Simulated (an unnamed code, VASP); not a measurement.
One calculation of Pd, two programs

```
Pd
1.0
    -1.54319    1.54319    1.54319
     1.54319   -1.54319    1.54319
     1.54319    1.54319   -1.54319
Pd
1
Direct
  0.00000 0.00000 0.00000
```

Alike in both runs: task single point; functional LDA; k mesh 8 × 8 × 8; occupations gaussian, width 0.1 eV; no spin polarisation.

|  | VASP | unnamed code |
| --- | --- | --- |
| version | VASP 6.6.1 | unnamed code |
| potentials or method | VASP PAW LDA potentials, release 64 (Pd), cutoff 500 eV | scalar-relativistic, plane waves, PAW |
| valence electrons in the cell | 10 | 18 |

|  | VASP | unnamed code | unnamed code less VASP |
| --- | --- | --- | --- |
| gap on the k mesh at the Fermi level (eV) | none | none | - |
| pressure (GPa) | -5.5 | -5.8 | -0.30 |

LDA's correlation is that of Perdew and Zunger in VASP and of Perdew and Wang (1992) in the unnamed code. A gap of «none» marks a metal or a gap that the smearing closes. VASP's potentials hold 10 valence electrons a cell and the unnamed code's 18, so a difference there can come from the potentials and not from the codes.

Time and hardware:

|  | VASP | unnamed code |
| --- | --- | --- |
| wall time | not given | 0.6 s |
| run on | 1 core | 2 threads |
| processor | Intel Xeon 8259CL | Intel Xeon Platinum 8259CL (Skylake/Cascade Lake) |
| launch command | `mpirun -np 1 vasp_std > vasp.out` | `dft run input.yaml --threads 2 --pin off --max-ram 5120MiB --backend cpu --events-out ev --progress --plain --runs-dir out` |

Each time is that of a single run on a host shared with other jobs, which can slow it. A run may also have computed things that aren't shown. The unnamed code was a development build.
